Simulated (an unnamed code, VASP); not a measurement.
Bi: VASP beside the unnamed code

```
CELL_PARAMETERS angstrom
3.25218 0.00000 0.00000
0.00000 3.25218 0.00000
0.00000 0.00000 3.25218
ATOMIC_POSITIONS crystal
Bi 0.00000 0.00000 0.00000
```

Alike in both runs: task relaxation of cell and atoms; functional LDA; k mesh 10 × 10 × 10; occupations fermi-dirac, width 0.1 eV; no spin polarisation.

```csv
,VASP,unnamed code
version,VASP 6.6.1,unnamed code
potentials or method,"VASP PAW LDA potentials, release 64 (Bi_d), cutoff 600 eV","plane waves (420 eV) with PAW, scalar-relativistic"
valence electrons in the cell,15,15
```

```csv
,VASP,unnamed code,unnamed code less VASP
relaxed volume (Å³/atom),32.71,32.63,-0.075
relaxed cell length with the largest relative difference (Å),3.198,3.196,-0.0025
```

LDA's correlation is that of Perdew and Zunger in VASP and of Perdew and Wang (1992) in the unnamed code.

Spin-orbit coupling is off throughout.
